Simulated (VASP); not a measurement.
# TePb (Fm-3m) in VASP: single point with r2SCAN

Aim: the single point of TePb with r2SCAN.

Everything below comes from runs of VASP 6.6.1. Logs are shortened: lines on timing, memory, paths and dates and some standing lists are left out, and cuts for length are marked.

**1. The cell of the first run**

Symmetry: Fm-3m, No. 225, cubic system. Conventional cell: a = 6.423 Å, b = 6.423 Å, c = 6.423 Å, α = 90.00°, β = 90.00°, γ = 90.00°. Pb (site symmetry m-3m) has 6 Te at 3.21 Å within 4.2 Å. Te (site symmetry m-3m) has 6 Pb at 3.21 Å within 4.2 Å.

**2. Single point, r2SCAN**

POSCAR

```
TePb
1.0
    0.0000000000      3.2112740000      3.2112740000
    3.2112740000      0.0000000000      3.2112740000
    3.2112740000      3.2112740000      0.0000000000
Pb Te
1 1
Direct
    0.0000000000      0.0000000000      0.0000000000
    0.5000000000      0.5000000000      0.5000000000
```

INCAR.step1

```
ALGO = Normal
EDIFF = 1E-5
ENCUT = 550
GGA = PE
GGA_COMPAT = F
ISMEAR = -1
LASPH = T
LCHARG = F
LREAL = F
LWAVE = T
NBANDS = 17
NELM = 120
PREC = Accurate
SIGMA = 0.1
```

INCAR.step2

```
ALGO = Normal
EDIFF = 1E-6
ENCUT = 550
GGA_COMPAT = F
ISIF = 2
ISMEAR = -1
ISTART = 1
LASPH = T
LCHARG = F
LMIXTAU = T
LREAL = F
LWAVE = F
METAGGA = R2SCAN
NBANDS = 17
NELM = 120
PREC = Accurate
SIGMA = 0.1
```

KPOINTS

```
k-points
0
Gamma
  7 7 7
```

Potentials or basis: VASP PAW PBE potentials, release 64 (Pb_d, Te).

Launch:

```console
cat potpaw_PBE.64/Pb_d/POTCAR potpaw_PBE.64/Te/POTCAR > POTCAR
cp INCAR.step1 INCAR
mpirun -np 1 vasp_std > vasp.out
cp INCAR.step2 INCAR
mpirun -np 1 vasp_std > vasp.out
```

OUTCAR:

```text
EDIFF = 1E-6
   ENCUT = 550
   ISIF = 2
   ISMEAR = -1
   ISTART = 1
   LASPH = T
   LREAL = F
   METAGGA = R2SCAN
   NELM = 120
   PREC = Accurate

 ion  position               nearest neighbor table
   1  0.000  0.000  0.000-   2 3.21   2 3.21   2 3.21   2 3.21   2 3.21   2 3.21
   2  0.500  0.500  0.500-   1 3.21   1 3.21   1 3.21   1 3.21   1 3.21   1 3.21

  LATTYP: Found a face centered cubic cell.
 ALAT       =     6.4225480000

  Lattice vectors:

 A1 = (   0.0000000000,   3.2112740000,   3.2112740000)
 A2 = (   3.2112740000,   0.0000000000,   3.2112740000)
 A3 = (   3.2112740000,   3.2112740000,   0.0000000000)

Analysis of symmetry for initial positions (statically):
=====================================================================
 Subroutine PRICEL returns:
 Original cell was already a primitive cell.

 Routine SETGRP: Setting up the symmetry group for a
 face centered cubic supercell.

 Subroutine GETGRP returns: Found 48 space group operations
 (whereof 48 operations were pure point group operations)
 out of a pool of 48 trial point group operations.

The static configuration has the point symmetry O_h .

Analysis of symmetry for dynamics (positions and initial velocities):
=====================================================================
 Subroutine PRICEL returns:
 Original cell was already a primitive cell.

 Routine SETGRP: Setting up the symmetry group for a
 face centered cubic supercell.

 Subroutine GETGRP returns: Found 48 space group operations
 (whereof 48 operations were pure point group operations)
 out of a pool of 48 trial point group operations.

The dynamic configuration has the point symmetry O_h .

 Subroutine INISYM returns: Found 48 space group operations
 (whereof 48 operations are pure point group operations),
 and found     1 'primitive' translations

----------------------------------------------------------------------------------------

                                     Primitive cell

  volume of cell :      66.2311

  direct lattice vectors                    reciprocal lattice vectors
     0.000000000  3.211274000  3.211274000    -0.155701444  0.155701444  0.155701444
     3.211274000  0.000000000  3.211274000     0.155701444 -0.155701444  0.155701444
     3.211274000  3.211274000  0.000000000     0.155701444  0.155701444 -0.155701444

  length of vectors
     4.541427243  4.541427243  4.541427243     0.269682812  0.269682812  0.269682812

  position of ions in fractional coordinates (direct lattice)
     0.000000000  0.000000000  0.000000000
     0.500000000  0.500000000  0.500000000

  ion indices of the primitive-cell ions
   primitive index   ion index
                 1           1
                 2           2

----------------------------------------------------------------------------------------

 KPOINTS: k-points

Automatic generation of k-mesh.
 Grid dimensions read from file:
 generate k-points for:    7    7    7

 Generating k-lattice:

  Cartesian coordinates                     Fractional coordinates (reciprocal lattice)
    -0.022243063  0.022243063  0.022243063     0.142857143  0.000000000  0.000000000
     0.022243063 -0.022243063  0.022243063     0.000000000  0.142857143  0.000000000
     0.022243063  0.022243063 -0.022243063     0.000000000  0.000000000  0.142857143

  Length of vectors
     0.038526116  0.038526116  0.038526116

  Shift w.r.t. Gamma in fractional coordinates (k-lattice)
     0.000000000  0.000000000  0.000000000

 Subroutine IBZKPT returns following result:
 ===========================================

 Found     20 irreducible k-points:

 Following reciprocal coordinates:
            Coordinates               Weight
  0.000000  0.000000  0.000000      1.000000
  0.142857  0.000000  0.000000      8.000000
  0.285714  0.000000  0.000000      8.000000
  0.428571  0.000000  0.000000      8.000000
  0.142857  0.142857  0.000000      6.000000
  0.285714  0.142857  0.000000     24.000000
[... 12 lines left out ...]
 -0.428571  0.428571  0.142857     24.000000
 -0.285714  0.428571  0.142857     24.000000
   k-points           NKPTS =     20   k-points in BZ     NKDIM =     20   number of bands    NBANDS=     17
   number of dos      NEDOS =    301   number of ions     NIONS =      2
   total plane-waves  NPLWV =  46656
   dimension x,y,z NGX =    36 NGY =   36 NGZ =   36
   dimension x,y,z NGXF=    72 NGYF=   72 NGZF=   72
   ions per type =               1   1
   NGX,Y,Z   is equivalent  to a cutoff of  13.18, 13.18, 13.18 a.u.
   NGXF,Y,Z  is equivalent  to a cutoff of  26.36, 26.36, 26.36 a.u.
 SYSTEM =  unknown system
   PREC   = accura    normal or accurate (medium, high low for compatibility)
   ISTART =      1    job   : 0-new  1-cont  2-samecut
   ICHARG =      0    charge: 1-file 2-atom 10-const
   ISPIN  =      1    spin polarized calculation?
   LNONCOLLINEAR =      F non collinear calculations
   LSORBIT =      F    spin-orbit coupling
   LASPH  =      T    aspherical Exc in radial PAW
   ENCUT  =  550.0 eV  40.42 Ry    6.36 a.u.   8.68  8.68  8.68*2*pi/ulx,y,z
   NELM   =    120;   NELMIN=  2; NELMDL=  0     # of ELM steps
   EDIFF  = 0.1E-05   stopping-criterion for ELM
   LREAL  =      F    real-space projection
   EDIFFG = 0.1E-04   stopping-criterion for IOM
   NSW    =      0    number of steps for IOM
   IBRION =     -1    ionic relax: 0-MD 1-quasi-New 2-CG
   NFREE  =      0    steps in history (QN), initial steepest desc. (CG)
   ISIF   =      2    stress and relaxation
   ISYM   =      2    0-nonsym 1-usesym 2-fastsym
   POTIM  = 0.5000    time-step for ionic-motion
   TEBEG  =    0.0;   TEEND  =   0.0 temperature during run
   PSTRESS=    0.0 pullay stress
   NELECT =      20.0000    total number of electrons
   NUPDOWN=      -1.0000    fix difference up-down
   EMIN   =  10.00;   EMAX   =-10.00  energy-range for DOS
   EFERMI =   0.00;   METHOD = LEGACY
   ISMEAR =    -1;   SIGMA  =   0.10  broadening in eV -4-tet -1-fermi 0-gaus
   EFERMI_NEDOS =   21; number of points for ismear=-14 and -15
   IALGO  =     38    algorithm
   IMIX   =      4    mixing-type and parameters
     AMIX     =   0.40;   BMIX     =  1.00
     AMIX_MAG =   1.60;   BMIX_MAG =  1.00
  volume/ion in A,a.u.               =      33.12       223.47
  Fermi-wavevector in a.u.,A,eV,Ry     =   1.098325  2.075533 16.412945  1.206317
  Thomas-Fermi vector in A             =   2.234700
   LORBIT       =      0    0 simple, 1 ext, 2 COOP (PROOUT), +10 PAW based schemes
   METAGGA = R2SCAN    functional components
   LHFCALC =     F    Hartree Fock is set to
   AEXX    =    0.0000 exact exchange contribution
   IVDW    =     0    specifies the selected vdW correction
   LEPSILON=     F    determine dielectric tensor
   LRPA    =     F    only Hartree local field effects (RPA)
 non-spin polarized calculation
  energy-cutoff  :      550.00
  volume of cell :       66.23
 maximum number of plane-waves:      1960
   NGX = 17   NGY = 17   NGZ = 17

 number of electron      20.0000000 magnetization

 Free energy of the ion-electron system (eV)
  ---------------------------------------------------
  ext. energy  EPLUGINS =         0.00000000
  ---------------------------------------------------
  free energy    TOTEN  =       -82.68033819 eV

  energy without entropy =      -82.68011887  energy(sigma->0) =      -82.68022853

 E-fermi :   6.3037     XC(G=0):  -9.9056

 val. band max:        5.6754531783   @ k =   0.4286   0.0000   0.0000
 cond. band min:       6.9087644035   @ k =   0.4286   0.0000   0.0000
 fundamental gap:      1.2333112252
 Fermi energy:         6.3036693900

 k-point     1 :       0.0000    0.0000    0.0000
  band No.  band energies     occupation
      1     -11.6487      2.00000
      2     -11.6487      2.00000
      3     -11.6347      2.00000
      4     -11.6347      2.00000
      5     -11.6347      2.00000
      6      -6.9255      2.00000
[... 9 lines left out ...]
     16      11.8916      0.00000
     17      13.5194      0.00000

 k-point     2 :       0.1429    0.0000    0.0000
  band No.  band energies     occupation
      1     -11.6516      2.00000
      2     -11.6516      2.00000
      3     -11.6342      2.00000
      4     -11.6317      2.00000
      5     -11.6317      2.00000
      6      -6.7373      2.00000
[... 9 lines left out ...]
     16      12.2887      0.00000
     17      14.9338      0.00000

 k-point     3 :       0.2857    0.0000    0.0000
  band No.  band energies     occupation
      1     -11.6594      2.00000
      2     -11.6594      2.00000
      3     -11.6332      2.00000
      4     -11.6238      2.00000
      5     -11.6238      2.00000
      6      -6.2037      2.00000
[... 9 lines left out ...]
     16      13.3600      0.00000
     17      17.2667      0.00000

 k-point     4 :       0.4286    0.0000    0.0000
  band No.  band energies     occupation
      1     -11.6659      2.00000
      2     -11.6659      2.00000
      3     -11.6325      2.00000
      4     -11.6171      2.00000
      5     -11.6171      2.00000
      6      -5.5178      2.00000
[... 9 lines left out ...]
     16      14.9228      0.00000
     17      16.3607      0.00000
[... 263 lines left out ...]
      1     -11.6882      2.00000
      2     -11.6563      2.00000
      3     -11.6299      2.00000
      4     -11.6213      2.00000
      5     -11.6128      2.00000
      6      -5.2060      2.00000
[... 9 lines left out ...]
     16      15.6643      0.00000
     17      16.8036      0.00000

 k-point    19 :      -0.4286    0.4286    0.1429
  band No.  band energies     occupation
      1     -11.7090      2.00000
      2     -11.6456      2.00000
      3     -11.6381      2.00000
      4     -11.6147      2.00000
      5     -11.6080      2.00000
      6      -5.0851      2.00000
[... 9 lines left out ...]
     16      16.5483      0.00000
     17      17.2463      0.00000

 k-point    20 :      -0.2857    0.4286    0.1429
  band No.  band energies     occupation
      1     -11.7014      2.00000
      2     -11.6522      2.00000
      3     -11.6300      2.00000
      4     -11.6222      2.00000
      5     -11.6081      2.00000
      6      -4.9391      2.00000
[... 9 lines left out ...]
     16      16.6033      0.00000
     17      17.1973      0.00000

------------------------ aborting loop because EDIFF is reached ----------------------------------------

  FORCE on cell =-STRESS in cart. coord.  units (eV):
  Direction    XX          YY          ZZ          XY          YZ          ZX
  --------------------------------------------------------------------------------------
  -------------------------------------------------------------------------------------
  Total        1.0138501      1.0138501      1.0138501     -0.0000000      0.0000000      0.0000000
  in kB       24.5257480     24.5257480     24.5257480     -0.0000000      0.0000000      0.0000000
  external PRESSURE =      24.5257480 kB  Pullay stress =       0.0000000 kB

 VOLUME and BASIS-vectors are now :
 -----------------------------------------------------------------------------
  energy-cutoff  :      550.00
  volume of cell :       66.23
      direct lattice vectors                 reciprocal lattice vectors
     0.000000000  3.211274000  3.211274000    -0.155701444  0.155701444  0.155701444
     3.211274000  0.000000000  3.211274000     0.155701444 -0.155701444  0.155701444
     3.211274000  3.211274000  0.000000000     0.155701444  0.155701444 -0.155701444

 POSITION                                       TOTAL-FORCE (eV/Angst)
 -----------------------------------------------------------------------------------
      0.00000      0.00000      0.00000        -0.000000      0.000000     -0.000000
      3.21127      3.21127      3.21127         0.000000      0.000000      0.000000
 -----------------------------------------------------------------------------------
    total drift:                               -0.000000      0.000000      0.000000

  FREE ENERGIE OF THE ION-ELECTRON SYSTEM (eV)
  ---------------------------------------------------
  free  energy   TOTEN  =       -82.6803381919 eV

  energy  without entropy=      -82.6801188744  energy(sigma->0) =      -82.68022853
```

It took 92 s on 1 thread of Intel Xeon 8481C, shared host; peak memory 0.23 GiB.

What came out:

```yaml
Free_energy: -82.6803 eV
Pressure: 2.5 GPa
```

Caveat: this odd mesh misses L, so gap, dielectric constants and Born charges aren't listed; the PAW data sets were made with another functional, which shifts forces and pressure a little; spin-orbit coupling is left out, which moves the levels of the heavy elements.
